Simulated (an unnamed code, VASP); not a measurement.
# Tl: VASP beside the unnamed code

```xyz
1
Lattice="-1.8962 1.8962 1.8962 1.8962 -1.8962 1.8962 1.8962 1.8962 -1.8962" Properties=species:S:1:pos:R:3 pbc="T T T"
Tl    0.0000    0.0000    0.0000
```

Alike in both runs: functional LDA; k mesh 12 × 12 × 12; occupations fermi-dirac, width 0.1 eV; no spin polarisation.

The unnamed code relaxed the structure, and its values are those at the end. VASP's run is a single point on that final structure, the one shown.

```csv
,VASP,unnamed code
version,VASP 6.6.1,unnamed code
potentials or method,"VASP PAW LDA potentials, release 64 (Tl_d), cutoff 520 eV","plane waves (420 eV) with PAW, scalar-relativistic"
valence electrons in the cell,13,13
```

```csv
,VASP,unnamed code,unnamed code less VASP
pressure (GPa),0.1,0.0,-0.08
```

LDA's correlation is that of Perdew and Zunger in VASP and of Perdew and Wang (1992) in the unnamed code.

Spin-orbit coupling is off throughout.

Time and hardware:

- unnamed code: 1.3 s of wall time on 2 threads of an Intel Xeon 6975P-C (Granite Rapids).

Each time is that of a single run on a shared host, so it is rough. The unnamed code's time covers its whole relaxation, of 4 steps. The unnamed code was a development build.
